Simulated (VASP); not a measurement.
# HfO2 in VASP: further runs, part 2 of 2

VASP 6.6.1. The steps go on from the part before.

## 3. Single point, HSE06 (strain +0.5%)

POSCAR

```
HfO2
1.0
    3.2482886094      0.0000000000      0.0000000000
   -1.6241443047      2.8131004546      0.0000000000
    0.0000000000      0.0000000000     29.2760023432
Hf O
1 2
Direct
    0.0000000000      0.0000000000      0.3074190217
    0.3333333333      0.6666666667      0.3399419250
    0.6666666667      0.3333333333      0.2748961184
```

INCAR.step1

```
SYSTEM = HfO2
PREC     = Accurate       ! precision mode
ENCUT    = 520            ! plane-wave cutoff, eV
EDIFF    = 1E-5           ! SCF threshold, eV
ISMEAR   = 0              ! smearing method
SIGMA    = 0.01           ! smearing width, eV
LREAL    = .False.        ! projectors in reciprocal space
LASPH    = .True.         ! aspherical terms in the spheres
NELM     = 120            ! most SCF steps
ALGO     = Normal         ! electronic algorithm
ISIF     = 2              ! what is computed and relaxed
LWAVE    = .True.         ! write WAVECAR
LCHARG   = .False.        ! write CHGCAR
LDIPOL   = .True.       
IDIPOL   = 3            
DIPOL    = 0.5 0.5 0.307
GGA      = PE             ! functional
NBANDS   = 18             ! bands
GGA_COMPAT= .False.      
NELMDL   = -8
```

INCAR.step2

```
SYSTEM = HfO2
PREC     = Accurate       ! precision mode
ENCUT    = 520            ! plane-wave cutoff, eV
EDIFF    = 1E-6           ! SCF threshold, eV
ISMEAR   = 0              ! smearing method
SIGMA    = 0.01           ! smearing width, eV
LREAL    = .False.        ! projectors in reciprocal space
LASPH    = .True.         ! aspherical terms in the spheres
NELM     = 120            ! most SCF steps
ALGO     = Normal         ! electronic algorithm
ISIF     = 2              ! what is computed and relaxed
LWAVE    = .False.        ! write WAVECAR
LCHARG   = .False.        ! write CHGCAR
LDIPOL   = .True.       
IDIPOL   = 3            
DIPOL    = 0.5 0.5 0.307
GGA      = PE             ! functional
LHFCALC  = .True.         ! exact exchange
HFSCREEN = 0.2079         ! screening, 1/A
PRECFOCK = Normal       
ISTART   = 1            
NBANDS   = 18             ! bands
GGA_COMPAT= .False.
```

KPOINTS

```
Automatic mesh
0
Gamma
  6 6 1
  0 0 0
```

Potentials or basis: VASP PAW PBE potentials, release 64 (Hf_pv, O).

The run is started by

```console
> cat potpaw_PBE.64/Hf_pv/POTCAR potpaw_PBE.64/O/POTCAR > POTCAR
> cp INCAR.step1 INCAR
> mpirun -np 1 vasp_std > vasp.out
> cp INCAR.step2 INCAR
> mpirun -np 1 vasp_std > vasp.out
```

OUTCAR:

```text
SYSTEM = HfO2
   PREC = Accurate
   ENCUT = 520
   EDIFF = 1E-6
   ISMEAR = 0
   LREAL = .False.
   LASPH = .True.
   NELM = 120
   ISIF = 2
   GGA = PE
   LHFCALC = .True.
   HFSCREEN = 0.2079
   PRECFOCK = Normal
   ISTART = 1

 ion  position               nearest neighbor table
   1  0.000  0.000  0.307-   2 2.10   3 2.10   3 2.10   2 2.10   3 2.10   2 2.10
   2  0.333  0.667  0.340-   1 2.10   1 2.10   1 2.10
   3  0.667  0.333  0.275-   1 2.10   1 2.10   1 2.10

  LATTYP: Found a hexagonal cell.
 ALAT       =     3.2482886094
 C/A-ratio  =     9.0127466687

  Lattice vectors:

 A1 = (   3.2482886094,   0.0000000000,   0.0000000000)
 A2 = (  -1.6241443047,   2.8131004546,   0.0000000000)
 A3 = (   0.0000000000,   0.0000000000,  29.2760023432)

Analysis of symmetry for initial positions (statically):
=====================================================================
 Subroutine PRICEL returns:
 Original cell was already a primitive cell.

 Routine SETGRP: Setting up the symmetry group for a
 hexagonal supercell.

 Subroutine GETGRP returns: Found 12 space group operations
 (whereof  6 operations were pure point group operations)
 out of a pool of 24 trial point group operations.

The static configuration has the point symmetry C_3v.
 The point group associated with its full space group is D_3d.

Analysis of symmetry for dynamics (positions and initial velocities):
=====================================================================
 Subroutine PRICEL returns:
 Original cell was already a primitive cell.

 Routine SETGRP: Setting up the symmetry group for a
 hexagonal supercell.

 Subroutine GETGRP returns: Found 12 space group operations
 (whereof  6 operations were pure point group operations)
 out of a pool of 24 trial point group operations.

The dynamic configuration has the point symmetry C_3v.
 The point group associated with its full space group is D_3d.

 Subroutine INISYM returns: Found 12 space group operations
 (whereof  6 operations are pure point group operations),
 and found     1 'primitive' translations

----------------------------------------------------------------------------------------

                                     Primitive cell

  volume of cell :     267.5171

  direct lattice vectors                    reciprocal lattice vectors
     3.248288609  0.000000000  0.000000000     0.307854418  0.177739831  0.000000000
    -1.624144305  2.813100455  0.000000000     0.000000000  0.355479662  0.000000000
     0.000000000  0.000000000 29.276002343     0.000000000  0.000000000  0.034157669

  length of vectors
     3.248288609  3.248288609 29.276002343     0.355479662  0.355479662  0.034157669

  position of ions in fractional coordinates (direct lattice)
     0.000000000  0.000000000  0.307419022
     0.333333333  0.666666667  0.339941925
     0.666666667  0.333333333  0.274896118

  ion indices of the primitive-cell ions
   primitive index   ion index
                 1           1
                 2           2
                 3           3
[... 34 lines left out ...]
  0.333333  0.166667  0.000000     12.000000
  0.333333  0.333333  0.000000      2.000000
   k-points           NKPTS =      7   k-points in BZ     NKDIM =     36   number of bands    NBANDS=     18
   number of dos      NEDOS =    301   number of ions     NIONS =      3
   total plane-waves  NPLWV = 129024
   dimension x,y,z NGX =    24 NGY =   24 NGZ =  224
   dimension x,y,z NGXF=    48 NGYF=   48 NGZF=  448
   ions per type =               1   2
   NGX,Y,Z   is equivalent  to a cutoff of  12.28, 12.28, 12.72 a.u.
   NGXF,Y,Z  is equivalent  to a cutoff of  24.57, 24.57, 25.44 a.u.
 SYSTEM =  HfO2
   PREC   = accura    normal or accurate (medium, high low for compatibility)
   ISTART =      1    job   : 0-new  1-cont  2-samecut
   ICHARG =      0    charge: 1-file 2-atom 10-const
   ISPIN  =      1    spin polarized calculation?
   LNONCOLLINEAR =      F non collinear calculations
   LSORBIT =      F    spin-orbit coupling
   LASPH  =      T    aspherical Exc in radial PAW
   ENCUT  =  520.0 eV  38.22 Ry    6.18 a.u.   6.04  6.04 54.43*2*pi/ulx,y,z
   NELM   =    120;   NELMIN=  2; NELMDL=  0     # of ELM steps
   EDIFF  = 0.1E-05   stopping-criterion for ELM
   LREAL  =      F    real-space projection
   EDIFFG = 0.1E-04   stopping-criterion for IOM
   NSW    =      0    number of steps for IOM
   IBRION =     -1    ionic relax: 0-MD 1-quasi-New 2-CG
   NFREE  =      0    steps in history (QN), initial steepest desc. (CG)
   ISIF   =      2    stress and relaxation
   ISYM   =      3    0-nonsym 1-usesym 2-fastsym
   POTIM  = 0.5000    time-step for ionic-motion
   TEBEG  =    0.0;   TEEND  =   0.0 temperature during run
   PSTRESS=    0.0 pullay stress
   NELECT =      22.0000    total number of electrons
   NUPDOWN=      -1.0000    fix difference up-down
   EMIN   =  10.00;   EMAX   =-10.00  energy-range for DOS
   EFERMI =   0.00;   METHOD = LEGACY
   ISMEAR =     0;   SIGMA  =   0.01  broadening in eV -4-tet -1-fermi 0-gaus
   EFERMI_NEDOS =   21; number of points for ismear=-14 and -15
   IALGO  =     38    algorithm
   IMIX   =      1    mixing-type and parameters
     AMIX     =   0.40;   BMIX     =  1.00
     AMIX_MAG =   1.60;   BMIX_MAG =  1.00
  volume/ion in A,a.u.               =      89.17       601.76
  Fermi-wavevector in a.u.,A,eV,Ry     =   0.711921  1.345336  6.895863  0.506832
  Thomas-Fermi vector in A             =   1.799160
   LORBIT       =      0    0 simple, 1 ext, 2 COOP (PROOUT), +10 PAW based schemes
   GGA     = PE    functional components
   LHFCALC =     T    Hartree Fock is set to
   PRECFOCK=normal    Normal, Fast or Accurate (Low or Medium for compatibility)
   ENCUT4O =  -1.0   cutoff for four orbital integrals eV
   NKREDX  =     1    reduce k-point grid by
   NKREDY  =     1    reduce k-point grid by
   NKREDZ  =     1    reduce k-point grid by
   AEXX    =    0.2500 exact exchange contribution
   HFSCREEN=    0.2079 screening length (either q_TF or 0.3 A-1)
   HFSCREENC=   0.2079 screening length for correlation (either q_TF or 0.3 A-1)
   ENCUTFOCK=  -1.0 apply spherical cutoff to Coloumb kernel
   IVDW    =     0    specifies the selected vdW correction
   LEPSILON=     F    determine dielectric tensor
   LRPA    =     F    only Hartree local field effects (RPA)
 non-spin polarized calculation
 Gauss-broadening in eV      SIGMA  =   0.01
  energy-cutoff  :      520.00
  volume of cell :      267.52
 maximum number of plane-waves:      7284
  NGX = 20; NGY = 20; NGZ =180

 number of electron      22.0000010 magnetization

 dipolmoment           0.000000      0.000000     -0.000003 electrons x Angstroem

 Free energy of the ion-electron system (eV)
  ---------------------------------------------------
  ext. energy  EPLUGINS =         0.00000000
  ---------------------------------------------------
  free energy    TOTEN  =       -35.73200416 eV

  energy without entropy =      -35.73200416  energy(sigma->0) =      -35.73200416

 E-fermi :  -7.4244     XC(G=0):  -1.5298

 val. band max:       -7.5772322581   @ k =   0.1667   0.1667   0.0000
 cond. band min:      -1.0257417915   @ k =   0.5000   0.0000   0.0000
 fundamental gap:      6.5514904666
 Fermi energy:        -7.4243753009

 k-point     1 :       0.0000    0.0000    0.0000
  band No.  band energies     occupation
      1     -38.1601      2.00000
      2     -37.6529      2.00000
      3     -37.6529      2.00000
      4     -26.3075      2.00000
      5     -24.2547      2.00000
      6     -11.5234      2.00000
[... 124 lines left out ...]
      5     -24.8276      2.00000
      6     -10.7870      2.00000
[... 10 lines left out ...]
     17       5.9047      0.00000
     18       6.7045      0.00000

------------------------ aborting loop because EDIFF is reached ----------------------------------------

 vacuum level on the upper side and lower side of the slab       (xc-potential included)         0.001         0.001

  FORCE on cell =-STRESS in cart. coord.  units (eV):
  Direction    XX          YY          ZZ          XY          YZ          ZX
  --------------------------------------------------------------------------------------
  -------------------------------------------------------------------------------------
  Total       -1.6558090     -1.6558090     -0.7041055     -0.0000000     -0.0000000     -0.0000000
  in kB       -9.9167462     -9.9167462     -4.2169329     -0.0000000     -0.0000000     -0.0000000
  external PRESSURE =      -8.0168085 kB  Pullay stress =       0.0000000 kB

 VOLUME and BASIS-vectors are now :
 -----------------------------------------------------------------------------
  energy-cutoff  :      520.00
  volume of cell :      267.52
      direct lattice vectors                 reciprocal lattice vectors
     3.248288609  0.000000000  0.000000000     0.307854418  0.177739831  0.000000000
    -1.624144305  2.813100455  0.000000000     0.000000000  0.355479662  0.000000000
     0.000000000  0.000000000 29.276002343     0.000000000  0.000000000  0.034157669

 POSITION                                       TOTAL-FORCE (eV/Angst)
 -----------------------------------------------------------------------------------
      0.00000      0.00000      9.00000         0.000000      0.000000      0.000000
     -0.00000      1.87540      9.95214         0.000000      0.000000     -0.335920
      1.62414      0.93770      8.04786        -0.000000      0.000000      0.335920
 -----------------------------------------------------------------------------------
    total drift:                                0.000000      0.000000     -0.000086

  FREE ENERGIE OF THE ION-ELECTRON SYSTEM (eV)
  ---------------------------------------------------
  free  energy   TOTEN  =       -35.7320041575 eV

  energy  without entropy=      -35.7320041575  energy(sigma->0) =      -35.73200416

 vacuum level on the upper side and lower side of the slab         1.358         1.358
```

Run time: 29 min. Hardware: 1 thread of Intel Xeon 8259CL, shared host; peak memory 0.52 GiB.

Results:

| Property | Result |
| --- | --- |
| Free energy | -35.7320 eV |
| Largest force | 0.336 eV/Å |
| Band gap on the k mesh | 6.55 eV (least direct gap 6.79 eV) |

Forces on the atoms (eV/Å):
```
Hf   0.000  0.000  0.000
O    0.000  0.000 -0.336
O    0.000  0.000  0.336
```

Levels at points of the mesh, in eV from the valence-band top:
```tsv
k point	band 9	band 10	band 11	band 12	band 13	band 14
(0.00, 0.00, 0.00)	-0.68	-0.27	-0.27	6.80	6.80	7.12
(0.50, 0.00, 0.00)	-1.31	-1.13	-0.43	6.55	7.69	8.90
```

Caveat: the cell differs from its parent crystal (strain +0.5%); the PAW data sets were made with another functional, which shifts forces and pressure a little; spin-orbit coupling is left out, which moves the levels of the heavy elements.
